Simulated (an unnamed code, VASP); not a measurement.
# Two plane-wave programs on Al3Ni

```
CELL_PARAMETERS angstrom
6.59710 0.00000 0.00000
0.00000 7.30801 0.00000
0.00000 0.00000 4.75140
ATOMIC_POSITIONS crystal
Al 0.00989 0.25000 0.91592
Al 0.17064 0.44303 0.36681
Al 0.17064 0.05697 0.36681
Al 0.32936 0.55697 0.86681
Al 0.67064 0.44303 0.13319
Al 0.82936 0.94303 0.63319
Al 0.67064 0.05697 0.13319
Al 0.82936 0.55697 0.63319
Al 0.32936 0.94303 0.86681
Al 0.50989 0.25000 0.58408
Al 0.99011 0.75000 0.08408
Al 0.49011 0.75000 0.41592
Ni 0.87023 0.25000 0.44339
Ni 0.37023 0.25000 0.05661
Ni 0.12977 0.75000 0.55661
Ni 0.62977 0.75000 0.94339
```

Alike in both runs: functional r2SCAN; k mesh 6 × 6 × 8; occupations gaussian, width 0.1 eV; no spin polarisation.

The unnamed code relaxed the structure, and its values are those at the end. VASP's run is a single point on that final structure, the one shown.

|  | VASP | unnamed code |
| --- | --- | --- |
| version | VASP 6.6.1 | unnamed code |
| potentials or method | VASP PAW PBE potentials, release 64 (Al, Ni) | scalar-relativistic, plane waves, PAW |
| plane-wave cutoff (eV) | 520 | 500 |
| valence electrons in the cell | 76 | 108 |

```tsv
	VASP	unnamed code	unnamed code less VASP
gap on the k mesh at the Fermi level (eV)	none	none	-
pressure (GPa)	-0.3	0.0	+0.27
rms of the force components (eV/Å)	0.004	0.000	-0.0038
```

VASP's potentials were made for PBE, not for r2SCAN. A gap of «none» marks a metal or a gap that the smearing closes. VASP's potentials hold 76 valence electrons a cell and the unnamed code's 108, so a difference there can come from the potentials and not from the codes.

How long it took:

- unnamed code: 179 s of wall time on 4 threads of a virtual AMD Turin (Zen 5), started by `dft run input.yaml --threads 4 --pin off --max-ram 10240MiB --backend cpu --events-out ev --progress --plain --runs-dir out`.

Each time is that of a single run on a shared host, so it is rough. The unnamed code's time covers its whole relaxation, of 6 steps. The unnamed code was a development build. These times show the scale of the cost.
